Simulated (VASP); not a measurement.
A run of VASP 6.6.1 is set up as follows.

INCAR

```
SYSTEM = TiSeS
ALGO = Normal ; DIPOL = 0.5 0.5 0.257
EDIFF = 1E-6 ; ENCUT = 400
GGA = PE ; GGA_COMPAT = .False.
IDIPOL = 3 ; ISIF = 2
ISMEAR = 0 ; IVDW = 12
LASPH = .True. ; LCHARG = .True.
LDIPOL = .True. ; LELF = .True.
LREAL = .False. ; LVACPOTAV = .True.
LVHAR = .True. ; LWAVE = .False.
NBANDS = 19 ; NELM = 120
NELMDL = -8 ; PREC = Accurate
SIGMA = 0.1
```

Contents of KPOINTS:

```
k-points
0
Gamma
  12 12 1
  0 0 0
```

The input POSCAR:

```
TiSeS
1.0
    3.4270807743      0.0000000000      0.0000000000
   -1.7135403871      2.9679390113      0.0000000000
    0.0000000000      0.0000000000     23.4803668125
Ti S Se
1 1 1
Direct
    0.0000000000      0.0000000000      0.2613196317
    0.3333333333      0.6666666667      0.3189977169
    0.6666666667      0.3333333333      0.1916494762
```

Potentials or basis: VASP PAW PBE potentials, release 64 (Ti_sv, S, Se).

Run with:

```bash
$ cat potpaw_PBE.64/Ti_sv/POTCAR potpaw_PBE.64/S/POTCAR potpaw_PBE.64/Se/POTCAR > POTCAR
$ mpirun -np 1 vasp_std > vasp.out
```

(1) What does it give for the largest force?

(2) Predict the band gap on the k mesh.

(3) Estimate the dispersion energy per atom.

## Answers

(1) 0.012 eV/Å.

(2) zero (bands 12 and 13 overlap by 0.46 eV).

(3) -0.292 eV.

Cost: the PBE+D3(BJ) single point behind this (3 atoms in its input) needed 2.6 min (wall time) on one MPI rank of Intel Xeon 8481C. The host was shared with other jobs, which can slow a run.
